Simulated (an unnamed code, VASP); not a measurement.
One calculation of FePt, two programs

INCAR

```
PREC = Accurate
ENCUT = 600
EDIFF = 1E-6
ISMEAR = 0
SIGMA = 0.1
LREAL = F
LASPH = T
NELM = 200
ALGO = Normal
ISIF = 2
LWAVE = F
LCHARG = F
ISPIN = 2
MAGMOM = 4 0
LORBIT = 11
LMAXMIX = 4
GGA = PE
NBANDS = 20
GGA_COMPAT = F
```

Contents of KPOINTS:

```
regular mesh
0
Gamma
  6 6 4
```

Contents of POSCAR:

```
FePt
1.0
    2.6601049400      0.0000000000      0.0000000000
   -1.3300524700      2.3037184600      0.0000000000
    0.0000000000      0.0000000000      4.4763171200
Fe Pt
1 1
Direct
    0.3333333300      0.6666666700      0.5000000000
    0.6666666700      0.3333333300      0.0000000000
```

Input for the unnamed code:

```yaml
crystal:
  lattice:
    - [2.66010494, 0.0, 0.0]
    - [-1.33005247, 2.30371846, 0.0]
    - [0.0, 0.0, 4.47631712]
  atoms:
    - { symbol: Fe, position: [0.33333333, 0.66666667, 0.5], spin: 4.0 }
    - { symbol: Pt, position: [0.66666667, 0.33333333, 0.0] }
basis:
  ecutwfc: 420
kpoints:
  mp_grid: { grid: [6, 6, 4] }
hamiltonian:
  xc: pbe
scf:
  occupations: { method: gaussian, width: 0.1 }
  lower_state_search: "off"
output:
  forces: true
  stress: true
  eigenvalues: true
  populations: true
magnetization:
  spin_polarized: true
```

Alike in both runs: task single point; functional PBE; k mesh 6 × 6 × 4; occupations gaussian, width 0.1 eV; collinear spin.

```csv
,VASP,unnamed code
version,VASP 6.6.1,unnamed code
potentials or method,"VASP PAW PBE potentials, release 64 (Fe, Pt)","scalar-relativistic, plane waves, PAW"
plane-wave cutoff (eV),600,420
valence electrons in the cell,18,34
```

The unnamed code gave:

| Quantity | Value |
| --- | --- |
| gap on the k mesh at the Fermi level (eV) | none |
| pressure (GPa) | 6.9 |
| traceless stress, the component that is largest in VASP (GPa) | -9.20 |
| net moment per atom (μB) | 1.56 |
| size of the moment on the site where the two differ most (μB) | 2.90 |

Estimate VASP's values.

gap on the k mesh at the Fermi level (eV): none; pressure (GPa): 6.4; traceless stress, the component that is largest in VASP (GPa): -9.04; net moment per atom (μB): 1.55; size of the moment on the site where the two differ most (μB): 2.86.

Site moments also hang on the region over which each program counts them. A gap of «none» marks a metal or a gap that the smearing closes. VASP's potentials hold 18 valence electrons a cell and the unnamed code's 34, so a difference there can come from the potentials and not from the codes.

The k mesh is coarse, so the values compare programs but aren't converged. Neither program's run includes spin-orbit coupling.

How long it took:

|  | unnamed code | VASP |
| --- | --- | --- |
| wall time | 8 s | not given |
| run on | 1 thread | 1 core |
| processor | Intel Xeon at 2.5 GHz (Skylake/Cascade Lake) | Intel Xeon 6975P-C (Granite Rapids) |
| launch command | `dft run input.yaml --threads 1 --pin off --max-ram 2560MiB --backend cpu --events-out ev --progress --plain --runs-dir out` | `mpirun -np 1 vasp_std > vasp.out` |

Each time is that of a single run on a host shared with other jobs, which can slow it. A run may also have computed things that aren't shown. The unnamed code was a development build.
